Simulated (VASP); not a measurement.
# TmGa3Hg3As2N4: single point with PBE

Crystal: TmGa3Hg3As2N4.

```xyz
13
Lattice="3.3629 0.0035 0.0298 -0.0355 8.2407 0.0576 -0.3959 -2.7550 9.5863" Properties=species:S:1:pos:R:3 pbc="T T T"
Tm    0.6924    4.8988    6.6585
Ga    0.7222    0.2021    5.3678
Ga    2.3922    5.8113    4.3893
Ga    2.4039    2.4130    4.7903
Hg    1.9522    5.6807    1.8960
Hg    0.8501    1.5746    1.8464
Hg    2.3640    0.9576    8.3491
As    0.6243   -1.2860    8.9273
As    0.6936    3.0917    9.0356
N     2.3973    0.8923    6.0657
N     2.3864    4.1606    5.5715
N     0.6914    6.5601    5.1406
N     0.7318    1.7770    3.9209
```

```json
{
  "Program": "VASP 6.6.1",
  "Task": "single point",
  "Functional": "PBE",
  "Potentials or basis": "VASP PAW PBE potentials, release 64 (Tm_3, Ga_d, Hg, As, N), 4f in core",
  "Cutoff": "600 eV",
  "k mesh": "6 × 4 × 2",
  "Occupations": "gaussian, width 0.2 eV",
  "Spin": "no spin polarisation"
}
```

```json
{
  "Pressure": "0.6 GPa",
  "Largest force": "0.228 eV/Å",
  "Band gap on the k mesh": "zero (bands 57 and 58 overlap by 2.02 eV)"
}
```

Forces on the atoms (eV/Å):
```
Tm   0.007  0.043  0.224
Ga   0.001 -0.013  0.011
Ga   0.007  0.014 -0.018
Ga   0.001  0.007 -0.011
Hg  -0.004  0.014  0.006
Hg   0.007 -0.030 -0.113
Hg  -0.001  0.001  0.057
As  -0.005 -0.004 -0.046
As   0.006  0.008 -0.007
N   -0.001 -0.016 -0.063
N   -0.002 -0.138 -0.154
N   -0.006  0.085 -0.034
N   -0.011  0.029  0.148
```

Stress tensor (GPa, compression positive):
```
0.58 0.00 0.01
0.00 0.43 0.02
0.01 0.02 0.72
```

Levels at points of the mesh, in eV from the Fermi level:
| k point | band 54 | band 55 | band 56 | band 57 | band 58 | band 59 | band 60 | band 61 |
| --- | --- | --- | --- | --- | --- | --- | --- | --- |
| (0.00, 0.00, 0.00) | -1.23 | -1.19 | -0.73 | 0.80 | 1.15 | 1.55 | 1.72 | 2.28 |
| (0.50, 0.00, 0.00) | -1.99 | -1.52 | -1.32 | -1.13 | 0.44 | 1.10 | 1.25 | 1.61 |
| (0.00, 0.50, 0.00) | -1.46 | -1.27 | -0.85 | 0.97 | 1.74 | 1.97 | 2.16 | 2.25 |
| (0.50, 0.50, 0.00) | -1.58 | -1.34 | -1.12 | -1.04 | -0.26 | 1.05 | 1.29 | 1.48 |
| (0.00, 0.00, 0.50) | -1.20 | -0.84 | -0.69 | 0.76 | 1.12 | 1.60 | 1.76 | 1.90 |
| (0.50, 0.00, 0.50) | -1.79 | -1.68 | -1.57 | -1.25 | 0.41 | 1.13 | 1.43 | 1.88 |
| (0.00, 0.50, 0.50) | -1.37 | -1.29 | -0.75 | 1.21 | 1.58 | 1.89 | 2.09 | 2.30 |
| (0.50, 0.50, 0.50) | -1.68 | -1.60 | -1.29 | -1.15 | -0.24 | 1.05 | 1.49 | 1.80 |

Wall time 9.8 min on 1 thread of Intel(R) Xeon(R) 6975P-C (Granite Rapids), on a shared host, peak memory 0.8 GiB.

Caveat: spin-orbit coupling is left out, which moves the levels of the heavy elements; the 4f electrons are frozen in the core, so they carry no moment and show no levels; the run has no spin polarisation. Spin polarisation is off, so any magnetic state and its effect on volume and gap are missing.
